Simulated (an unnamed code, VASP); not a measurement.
# Nb2WS2 in VASP and in the unnamed code

```
Nb W S
1.0
     3.23177    0.00000    0.00000
    -1.61589    2.79880    0.00000
     0.00000    0.00000   10.83157
Nb W S
2 1 2
Direct
  0.33333 0.66667 0.19073
  0.66667 0.33333 0.80927
  0.00000 0.00000 0.00000
  0.66667 0.33333 0.33809
  0.33333 0.66667 0.66191
```

Alike in both runs: functional PBE; k mesh 6 × 6 × 2; occupations gaussian, width 0.2 eV; no spin polarisation.

The unnamed code relaxed the structure, and its values are those at the end. VASP's run is a single point on that final structure, the one shown.

|  | VASP | unnamed code |
| --- | --- | --- |
| version | VASP 6.6.1 | unnamed code |
| potentials or method | VASP PAW PBE potentials, release 64 (Nb_sv, W_sv, S) | scalar-relativistic, plane waves, PAW |
| plane-wave cutoff (eV) | 520 | 420 |
| valence electrons in the cell | 52 | 52 |

VASP gave:

```
gap on the k mesh at the Fermi level (eV) : none
pressure (GPa)                            : 0.2
rms of the force components (eV/Å)        : 0.031
```

**Question.** What did the unnamed code give for the same quantities?

**Answer.** gap on the k mesh at the Fermi level (eV): none; pressure (GPa): 0.4; rms of the force components (eV/Å): 0.018.

A gap of «none» marks a metal or a gap that the smearing closes.

The k mesh is coarse, so the values compare programs but aren't converged. Neither program's run includes spin-orbit coupling.

Time and hardware:

|  | VASP | unnamed code |
| --- | --- | --- |
| wall time | not given | 32 s |
| run on | 1 core | 1 thread |
| processor | AMD EPYC 9R45 (Zen 5) | Arm Neoverse N1 |
| launch command | `mpirun -np 1 vasp_std > vasp.out` | `dft run input.yaml --threads 1 --pin off --max-ram 2560MiB --backend cpu --events-out ev --progress --plain --runs-dir out` |

Each time is that of a single run on a shared host, so it is rough. The unnamed code's time covers its whole relaxation, of 6 steps. The unnamed code was a development build.
